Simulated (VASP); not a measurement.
# Br (Fd-3m) in VASP: single point with PBE

Aim: the single point of Br with PBE.

Program: VASP 6.6.1. These are calculated values, not measurements. Logs are shortened: lines on timing, memory, paths and dates and some standing lists are left out, and cuts for length are marked.

## Step 1: The cell of the first run

Symmetry: Fd-3m, No. 227, cubic system. Conventional cell: a = 7.149 Å, b = 7.149 Å, c = 7.149 Å, α = 90.00°, β = 90.00°, γ = 90.00°. Br (site symmetry -43m) has 4 Br at 3.10 Å within 4.1 Å.

## Step 2: Single point, PBE

INCAR reads:

```
PREC     = Accurate       # precision mode
ENCUT    = 520            # plane-wave cutoff, eV
EDIFF    = 1E-7           # SCF threshold, eV
ISMEAR   = -1             # smearing method
SIGMA    = 0.06122561905347299 # smearing width, eV
LREAL    = F              # projectors in reciprocal space
LASPH    = T              # aspherical terms in the spheres
NELM     = 60             # most SCF steps
ALGO     = Normal         # electronic algorithm
ISIF     = 2              # what is computed and relaxed
LWAVE    = F              # write WAVECAR
LCHARG   = F              # write CHGCAR
GGA      = PE             # functional
NBANDS   = 14             # bands
```

KPOINTS reads:

```
regular mesh
0
Gamma
  27 27 27
```

POSCAR reads:

```
Br
1.0
    0.0000000000      3.5742652127      3.5742652127
    3.5742652127      0.0000000000      3.5742652127
    3.5742652127      3.5742652127      0.0000000000
Br
2
Direct
    0.0000000000      0.0000000000      0.0000000000
    0.2500000000      0.2500000000      0.2500000000
```

Potentials or basis: VASP PAW PBE potentials, release 64 (Br).

Started as:

```sh
$ cat potpaw_PBE.64/Br/POTCAR > POTCAR
$ mpirun -np 1 vasp_std > vasp.out
```

OUTCAR:

```text
PREC = Accurate
   ENCUT = 520
   EDIFF = 1E-7
   ISMEAR = -1
   LREAL = F
   LASPH = T
   NELM = 60
   ISIF = 2
   GGA = PE

 ion  position               nearest neighbor table
   1  0.000  0.000  0.000-
   2  0.250  0.250  0.250-

  LATTYP: Found a face centered cubic cell.
 ALAT       =     7.1485304254

  Lattice vectors:

 A1 = (   0.0000000000,   3.5742652127,   3.5742652127)
 A2 = (   3.5742652127,   0.0000000000,   3.5742652127)
 A3 = (   3.5742652127,   3.5742652127,   0.0000000000)

Analysis of symmetry for initial positions (statically):
=====================================================================
 Subroutine PRICEL returns:
 Original cell was already a primitive cell.

 Routine SETGRP: Setting up the symmetry group for a
 face centered cubic supercell.

 Subroutine GETGRP returns: Found 48 space group operations
 (whereof 24 operations were pure point group operations)
 out of a pool of 48 trial point group operations.

The static configuration has the point symmetry T_d .
 The point group associated with its full space group is O_h .

Analysis of symmetry for dynamics (positions and initial velocities):
=====================================================================
 Subroutine PRICEL returns:
 Original cell was already a primitive cell.

 Routine SETGRP: Setting up the symmetry group for a
 face centered cubic supercell.

 Subroutine GETGRP returns: Found 48 space group operations
 (whereof 24 operations were pure point group operations)
 out of a pool of 48 trial point group operations.

The dynamic configuration has the point symmetry T_d .
 The point group associated with its full space group is O_h .

 Subroutine INISYM returns: Found 48 space group operations
 (whereof 24 operations are pure point group operations),
 and found     1 'primitive' translations

----------------------------------------------------------------------------------------

                                     Primitive cell

  volume of cell :      91.3251

  direct lattice vectors                    reciprocal lattice vectors
     0.000000000  3.574265213  3.574265213    -0.139888892  0.139888892  0.139888892
     3.574265213  0.000000000  3.574265213     0.139888892 -0.139888892  0.139888892
     3.574265213  3.574265213  0.000000000     0.139888892  0.139888892 -0.139888892

  length of vectors
     5.054774339  5.054774339  5.054774339     0.242294668  0.242294668  0.242294668

[... 89 lines left out ...]
   TEBEG  =    0.0;   TEEND  =   0.0 temperature during run
   PSTRESS=    0.0 pullay stress
   NELECT =      14.0000    total number of electrons
   NUPDOWN=      -1.0000    fix difference up-down
   EMIN   =  10.00;   EMAX   =-10.00  energy-range for DOS
   EFERMI =   0.00;   METHOD = LEGACY
   ISMEAR =    -1;   SIGMA  =   0.06  broadening in eV -4-tet -1-fermi 0-gaus
   EFERMI_NEDOS =   21; number of points for ismear=-14 and -15
   IALGO  =     38    algorithm
   IMIX   =      4    mixing-type and parameters
     AMIX     =   0.40;   BMIX     =  1.00
     AMIX_MAG =   1.60;   BMIX_MAG =  1.00
  volume/ion in A,a.u.               =      45.66       308.15
  Fermi-wavevector in a.u.,A,eV,Ry     =   0.876168  1.655718 10.444790  0.767670
  Thomas-Fermi vector in A             =   1.995941
   LORBIT       =      0    0 simple, 1 ext, 2 COOP (PROOUT), +10 PAW based schemes
   GGA     = PE    functional components
   LHFCALC =     F    Hartree Fock is set to
   AEXX    =    0.0000 exact exchange contribution
   IVDW    =     0    specifies the selected vdW correction
   LEPSILON=     F    determine dielectric tensor
   LRPA    =     F    only Hartree local field effects (RPA)
 non-spin polarized calculation
  energy-cutoff  :      520.00
  volume of cell :       91.33
 maximum number of plane-waves:      2485
 NGX is ok and might be reduce to    40

 number of electron      14.0000004 magnetization

 Free energy of the ion-electron system (eV)
  ---------------------------------------------------
  ext. energy  EPLUGINS =         0.00000000
  ---------------------------------------------------
  free energy    TOTEN  =        -2.02351228 eV

  energy without entropy =       -1.95418323  energy(sigma->0) =       -1.98884775

 E-fermi :  -1.7735     XC(G=0):  -6.5570

 val. band max:       -1.7739295651   @ k =  -0.2222   0.2222   0.0370
 cond. band min:      -1.7731895884   @ k =  -0.3333   0.1481   0.0370
 fundamental gap:      0.0007399767
 Fermi energy:        -1.7734809484

 k-point     1 :       0.0000    0.0000    0.0000
  band No.  band energies     occupation
      1     -16.4971      2.00000
      2     -14.7991      2.00000
      3      -4.2052      2.00000
      4      -4.2052      2.00000
      5      -4.2052      2.00000
      6      -2.5248      1.99999
      7      -2.5248      1.99999
      8      -2.5248      1.99999
      9       3.5338      0.00000
     10       7.4702      0.00000
     11       7.4702      0.00000
     12       8.7554      0.00000
     13       8.7554      0.00000
     14       8.7554      0.00000
[... 377 lines left out ...]
      1     -16.2080      2.00000
      2     -15.1682      2.00000
      3      -4.6066      2.00000
      4      -4.5176      2.00000
      5      -4.4140      2.00000
      6      -2.2168      1.99857
      7      -2.0927      1.98918
      8      -2.0303      1.97027
      9       5.1797      0.00000
     10       6.7930      0.00000
     11       7.1774      0.00000
     12       7.1980      0.00000
     13       9.3137      0.00000
     14       9.3400      0.00000

 [... further k-points ...]

------------------------ aborting loop because EDIFF is reached ----------------------------------------

  FORCE on cell =-STRESS in cart. coord.  units (eV):
  Direction    XX          YY          ZZ          XY          YZ          ZX
  --------------------------------------------------------------------------------------
  -------------------------------------------------------------------------------------
  Total       -0.4295299     -0.4295299     -0.4295299      0.0000000      0.0000000      0.0000000
  in kB       -7.5355281     -7.5355281     -7.5355281      0.0000000      0.0000000      0.0000000
  external PRESSURE =      -7.5355281 kB  Pullay stress =       0.0000000 kB

 VOLUME and BASIS-vectors are now :
 -----------------------------------------------------------------------------
  energy-cutoff  :      520.00
  volume of cell :       91.33
      direct lattice vectors                 reciprocal lattice vectors
     0.000000000  3.574265213  3.574265213    -0.139888892  0.139888892  0.139888892
     3.574265213  0.000000000  3.574265213     0.139888892 -0.139888892  0.139888892
     3.574265213  3.574265213  0.000000000     0.139888892  0.139888892 -0.139888892

 POSITION                                       TOTAL-FORCE (eV/Angst)
 -----------------------------------------------------------------------------------
      0.00000      0.00000      0.00000         0.000000      0.000000      0.000000
      1.78713      1.78713      1.78713        -0.000000     -0.000000     -0.000000
 -----------------------------------------------------------------------------------
    total drift:                               -0.000000     -0.000000      0.000000

  FREE ENERGIE OF THE ION-ELECTRON SYSTEM (eV)
  ---------------------------------------------------
  free  energy   TOTEN  =        -2.0235122789 eV

  energy  without entropy=       -1.9541832262  energy(sigma->0) =       -1.98884775
```

OSZICAR:

```text
N       E                     dE             d eps       ncg     rms          rms(c)
DAV:   1     0.741428361660E+02    0.74143E+02   -0.52338E+03 15680   0.792E+02
DAV:   2     0.375812354077E+01   -0.70385E+02   -0.66929E+02 24036   0.140E+02
DAV:   3    -0.196245926875E+01   -0.57206E+01   -0.55985E+01 20234   0.422E+01
DAV:   4    -0.202169514862E+01   -0.59236E-01   -0.59185E-01 19898   0.532E+00
DAV:   5    -0.202233023130E+01   -0.63508E-03   -0.63502E-03 20924   0.530E-01    0.471E+00
DAV:   6    -0.202272132567E+01   -0.39109E-03   -0.15316E-03 20132   0.246E-01    0.288E+00
DAV:   7    -0.202353418980E+01   -0.81286E-03   -0.21766E-03 20564   0.311E-01    0.589E-02
DAV:   8    -0.202350844620E+01    0.25744E-04   -0.10943E-04 19604   0.531E-02    0.112E-02
DAV:   9    -0.202351155516E+01   -0.31090E-05   -0.51439E-06 21080   0.136E-02    0.501E-03
DAV:  10    -0.202351225139E+01   -0.69623E-06   -0.12715E-06 19910   0.944E-03    0.457E-03
DAV:  11    -0.202351227888E+01   -0.27490E-07   -0.11532E-07 16402   0.201E-03
   1 F= -.20235123E+01 E0= -.19888478E+01  d E =-.693291E-01
```

Wall time 9.9 min (1 thread of Intel Xeon 8481C, shared host); peak memory 0.68 GiB.

Results:

| Quantity | Value |
| --- | --- |
| Free energy | -2.0235 eV |
| Pressure | -0.8 GPa |
| Band gap on the k mesh | zero (bands 7 and 8 overlap by 1.05 eV) |
